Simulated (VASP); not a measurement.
# BP: single point with LDA

The system is BP.

```
B P
1.0
     0.00000    2.22292    2.22292
     2.22292    0.00000    2.22292
     2.22292    2.22292    0.00000
B P
1 1
Cartesian
  0.0000 0.0000 0.0000
  1.1115 1.1115 1.1115
```

This cell differs from its parent crystal: strained cell.

```json
{
 "Program": "VASP 6.6.1",
 "Task": "single point",
 "Functional": "LDA",
 "Potentials or basis": "VASP PAW LDA potentials, release 64 (B, P)",
 "Cutoff": "500 eV",
 "k mesh": "10 × 10 × 10",
 "Occupations": "gaussian, width 0.02 eV",
 "Spin": "no spin polarisation"
}
```

```yaml
Pressure: 5.4 GPa
Band_gap_on_the_k_mesh: 1.12 eV (least direct gap 3.48 eV)
```

Levels at points of the mesh, in eV from the valence-band top:
| k point | band 1 | band 2 | band 3 | band 4 | band 5 | band 6 | band 7 | band 8 |
| --- | --- | --- | --- | --- | --- | --- | --- | --- |
| (0.00, 0.00, 0.00) | -15.94 | 0.00 | 0.00 | 0.00 | 3.48 | 3.48 | 3.48 | 8.32 |
| (0.50, 0.00, 0.00) | -12.37 | -9.46 | -1.82 | -1.82 | 4.16 | 4.72 | 4.72 | 10.14 |
| (0.50, 0.50, 0.00) | -10.79 | -8.80 | -4.33 | -4.33 | 1.19 | 1.51 | 12.58 | 12.58 |

Wall time 5.6 s on 1 thread of Intel Xeon 8481C, on a shared host, peak memory 0.12 GiB.

Caveat: the cell differs from its parent crystal (strained cell); the cell stands under pressure. A k mesh can miss the band edges.
